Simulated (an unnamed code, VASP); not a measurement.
**One calculation of Ge2P, two programs**

```
Ge P
1.0
     3.51612    0.00000    0.00000
    -1.75806    3.04505    0.00000
     0.00000    0.00000   11.99698
Ge P
4 2
Cartesian
  0.0000 0.0000 4.5555
  0.0000 0.0000 1.4430
  0.0000 0.0000 10.5540
  0.0000 0.0000 7.4415
  1.7581 1.0150 2.9992
  0.0000 2.0300 8.9977
```

Change from the starting cell: species swapped into the TaS2 type (P6_3/mmc, No. 194).

Alike in both runs: functional PBE; k mesh 12 × 12 × 4; occupations gaussian, width 0.1 eV; no spin polarisation.

The unnamed code relaxed the structure, and its values are those at the end. VASP's run is a single point on that final structure, the one shown.

```csv
,VASP,unnamed code
version,VASP 6.6.1,unnamed code
potentials or method,"VASP PAW PBE potentials, release 64 (Ge_d, P)","scalar-relativistic, plane waves, PAW"
plane-wave cutoff (eV),520,420
valence electrons in the cell,66,66
```

The unnamed code gave:

* gap on the k mesh at the Fermi level (eV): none
* pressure (GPa): 0.0

Q: Which values does VASP return?

A: gap on the k mesh at the Fermi level (eV): none; pressure (GPa): -0.1.

A gap of «none» marks a metal or a gap that the smearing closes. The functional is the same, so the differences come from potentials, cutoffs and numerics.

Run times:

- unnamed code: 78 s of wall time on 1 thread of an AMD EPYC (Zen 3), started by `dft run input.yaml --threads 1 --pin off --max-ram 2560MiB --backend cpu --events-out ev --progress --plain --runs-dir out`.

Each run was timed once on a shared host, so it is rough. The unnamed code's time covers its whole relaxation, of 2 steps. The unnamed code was a development build. These times show the scale of the cost.
